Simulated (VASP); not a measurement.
# SiW8C8 in VASP: notebook, part 2 of 2

VASP 6.6.1. The steps go on from the part before.

### Step 3. Single point, PBE+D3(BJ)

Contents of INCAR:

```
PREC     = Accurate       # precision mode
ENCUT    = 520            # plane-wave cutoff, eV
EDIFF    = 1E-7           # SCF threshold, eV
ISMEAR   = -1             # smearing method
SIGMA    = 0.1            # smearing width, eV
LREAL    = Auto         
LASPH    = T              # aspherical terms in the spheres
NELM     = 80             # most SCF steps
ALGO     = Normal         # electronic algorithm
ISIF     = 2              # what is computed and relaxed
LWAVE    = F              # write WAVECAR
LCHARG   = T              # write CHGCAR
GGA      = PE             # functional
IVDW     = 12             # dispersion correction
LELF     = T              # ELF
LVHAR    = T            
NBANDS   = 88             # bands
```

Contents of KPOINTS:

```
Automatic mesh
0
Gamma
  4 4 1
```

Contents of POSCAR:

```
SiW8C8
1.0
    5.6981000000      0.0000000000      0.0000000000
   -2.8490500000      4.9346990000      0.0000000000
    0.0000000000      0.0000000000     15.1955600000
W C Si
8 8 1
Direct
    0.0000000000      0.0000000000      0.0658087000
    0.0000091178     -0.0000080390      0.2463638833
    0.0000000000      0.5000000000      0.0658087000
   -0.0016774273      0.4991511796      0.2574299004
    0.5000000000      0.0000000000      0.0658087000
    0.5008575941      0.0016844550      0.2574262455
    0.5000000000      0.5000000000      0.0658087000
    0.5008580384      0.4991521796      0.2574302036
    0.3368270765      0.1684154059      0.1536853938
    0.3155194178      0.1577435604      0.3389397089
    0.3333383615      0.6666753172      0.1556598302
    0.3333363878      0.6666460376      0.3322961997
    0.8315875000      0.1684144934      0.1536855986
    0.8422590181      0.1577406702      0.3389395905
    0.8315882334      0.6631763173      0.1536827650
    0.8422611988      0.6844906452      0.3389409270
    0.0000160520     -0.0000040926      0.4089042483
```

Potentials or basis: VASP PAW PBE potentials, release 64 (W_sv, C, Si).

On the command line:

```
$ cat potpaw_PBE.64/W_sv/POTCAR potpaw_PBE.64/C/POTCAR potpaw_PBE.64/Si/POTCAR > POTCAR
$ mpirun -np 1 vasp_std > vasp.out
```

Run time: 22 min. Hardware: 1 thread of Intel Xeon Platinum 8488C (Sapphire Rapids), shared host; peak memory 0.59 GiB.

The run converged. Its results:

```
Free energy                : -175.1554 eV
Largest force              : 1.002 eV/Å
Band gap on the k mesh     : zero (bands 74 and 75 overlap by 0.81 eV)
Dispersion energy per atom : -0.303 eV
```

Forces on the atoms (eV/Å):
```
W    0.000  0.000 -1.002
W    0.000  0.000 -0.001
W    0.085  0.049  0.253
W   -0.013 -0.008 -0.016
W    0.000 -0.097  0.252
W    0.000  0.015 -0.015
W   -0.084  0.049  0.253
W    0.013 -0.008 -0.016
C    0.007  0.003 -0.002
C    0.014  0.008  0.058
C    0.000 -0.001  0.003
C   -0.001  0.002  0.103
C   -0.006  0.003 -0.002
C   -0.015  0.008  0.057
C    0.000 -0.007 -0.002
C    0.000 -0.017  0.057
Si   0.000  0.000  0.019
```

Levels at points of the mesh, in eV from the Fermi level:
```tsv
k point	band 73	band 74	band 75	band 76	band 77	band 78
(0.00, 0.00, 0.00)	0.50	0.60	0.71	0.71	1.27	1.40
(0.50, 0.00, 0.00)	-0.66	-0.35	-0.21	0.76	1.36	1.48
(0.00, 0.50, 0.00)	-0.66	-0.35	-0.21	0.76	1.36	1.48
(0.50, 0.50, 0.00)	-0.66	-0.35	-0.21	0.76	1.36	1.48
```

Caveat: there is no dipole correction, which matters where the two faces differ; spin-orbit coupling is left out, which moves the levels of the heavy elements.

### Step 4. Single point, PBE+D3(BJ)

Contents of INCAR:

```
SYSTEM = SiW8C8
ALGO = Normal
EDIFF = 1E-6
ENCUT = 520
GGA = PE
ISIF = 2
ISMEAR = -1
IVDW = 12
LASPH = .TRUE.
LCHARG = .TRUE.
LELF = .TRUE.
LREAL = Auto
LVHAR = .TRUE.
LWAVE = .FALSE.
NBANDS = 88
NELM = 100
PREC = Accurate
SIGMA = 0.1
```

Contents of KPOINTS:

```
k-points
0
G
  4 4 1
  0 0 0
```

Contents of POSCAR:

```
SiW8C8
1.0
    5.6981000000      0.0000000000      0.0000000000
   -2.8490500000      4.9346990000      0.0000000000
    0.0000000000      0.0000000000     15.1955600000
W C Si
8 8 1
Direct
    0.0000000000      0.0000000000      0.0658086968
    0.0000091094     -0.0000081059      0.2463638721
    0.0000000507      0.5000001013      0.0658086968
   -0.0016774419      0.4991512147      0.2574298677
    0.5000000000      0.0000000000      0.0658086968
    0.5008576430      0.0016843986      0.2574262482
    0.5000000507      0.5000001013      0.0658086968
    0.5008581202      0.4991522279      0.2574301967
    0.3368269631      0.1684153380      0.1536854186
    0.3155194357      0.1577435625      0.3389397298
    0.3333383584      0.6666753129      0.1556598112
    0.3333364037      0.6666461318      0.3322962102
    0.8315874431      0.1684145274      0.1536856161
    0.8422590361      0.1577407254      0.3389395981
    0.8315882083      0.6631764166      0.1536827863
    0.8422610867      0.6844905839      0.3389409143
    0.0000160497     -0.0000040529      0.4089042457
```

Potentials or basis: VASP PAW PBE potentials, release 64 (W_sv, C, Si).

On the command line:

```
$ cat potpaw_PBE.64/W_sv/POTCAR potpaw_PBE.64/C/POTCAR potpaw_PBE.64/Si/POTCAR > POTCAR
$ mpirun -np 1 vasp_std > vasp.out
```

OUTCAR:

```text
SYSTEM = SiW8C8
   EDIFF = 1E-6
   ENCUT = 520
   GGA = PE
   ISIF = 2
   ISMEAR = -1
   IVDW = 12
   LASPH = .TRUE.
   LREAL = Auto
   NELM = 100
   PREC = Accurate
 IVDW          = 12

 ion  position               nearest neighbor table
   1  0.000  0.000  0.066-  15 2.13   9 2.13  13 2.13   2 2.74   7 2.85   3 2.85   5 2.85   5 2.85
                             3 2.85   7 2.85
   2  0.000  1.000  0.246-  14 2.10  16 2.10  10 2.10   9 2.18  15 2.18  13 2.18  17 2.47   1 2.74
                             8 2.85   6 2.85   4 2.85   6 2.85   4 2.85   8 2.85
[... 1128 lines left out ...]
  Total      11.94285    11.94379     0.80062    -0.00078     0.00085    -0.00326
  in kB      44.78277    44.78631     3.00212    -0.00292     0.00319    -0.01222
  external pressure =       30.86 kB  Pullay stress =        0.00 kB

 VOLUME and BASIS-vectors are now :
 -----------------------------------------------------------------------------
  energy-cutoff  :      520.00
  volume of cell :      427.27
      direct lattice vectors                 reciprocal lattice vectors
     5.698100000  0.000000000  0.000000000     0.175497096  0.101323303  0.000000000
    -2.849050000  4.934699000  0.000000000     0.000000000  0.202646605  0.000000000
     0.000000000  0.000000000 15.195560000     0.000000000  0.000000000  0.065808697

 POSITION                                       TOTAL-FORCE (eV/Angst)
 -----------------------------------------------------------------------------------
      0.00000      0.00000      1.00000         0.000156      0.000125     -1.002060
     -2.84897      4.93466      3.74364        -0.000043      0.000435     -0.000570
     -1.42452      2.46735      1.00000         0.084480      0.048587      0.252734
      4.26644      2.46316      3.91179        -0.013467     -0.007504     -0.015727
      2.84905      0.00000      1.00000         0.000126     -0.097187      0.252448
      2.84914      0.00831      3.91174        -0.000520      0.014908     -0.014761
[... 9 lines left out ...]
      2.84914      3.37775      5.15040         0.000282     -0.017313      0.057379
     -2.84895      4.93468      6.21353        -0.000000     -0.000096      0.018827
 -----------------------------------------------------------------------------------
    total drift:                               -0.001167      0.001125      0.036678

  FREE ENERGIE OF THE ION-ELECTRON SYSTEM (eV)
  ---------------------------------------------------
  free  energy   TOTEN  =      -175.1553504260 eV

  energy  without entropy=     -174.9274697162  energy(sigma->0) =     -175.04141007
```

It took 21 min on 1 thread of Intel Xeon Platinum 8488C (Sapphire Rapids), shared host; peak memory 0.6 GiB.

Results:

```
Free energy                : -175.1554 eV
Largest force              : 1.002 eV/Å
Band gap on the k mesh     : zero (bands 74 and 75 overlap by 0.81 eV)
Dispersion energy per atom : -0.303 eV
```

Forces in eV/Å, atoms in the order of the input:
```
W    0.000  0.000 -1.002
W    0.000  0.000 -0.001
W    0.084  0.049  0.253
W   -0.013 -0.008 -0.016
W    0.000 -0.097  0.252
W   -0.001  0.015 -0.015
W   -0.084  0.049  0.253
W    0.013 -0.008 -0.016
C    0.007  0.003 -0.002
C    0.014  0.008  0.058
C    0.000 -0.001  0.003
C   -0.001  0.002  0.103
C   -0.006  0.003 -0.002
C   -0.015  0.008  0.057
C    0.000 -0.007 -0.002
C    0.000 -0.017  0.057
Si   0.000  0.000  0.019
```

Levels at points of the mesh, in eV from the Fermi level:
```
           k point  band 73  band 74  band 75  band 76  band 77  band 78
(0.00, 0.00, 0.00)     0.50     0.60     0.71     0.71     1.27     1.40
(0.50, 0.00, 0.00)    -0.66    -0.35    -0.21     0.76     1.36     1.48
(0.00, 0.50, 0.00)    -0.66    -0.35    -0.21     0.76     1.36     1.48
(0.50, 0.50, 0.00)    -0.66    -0.35    -0.21     0.76     1.36     1.48
```

Caveat: there is no dipole correction, which matters where the two faces differ; spin-orbit coupling is left out, which moves the levels of the heavy elements.
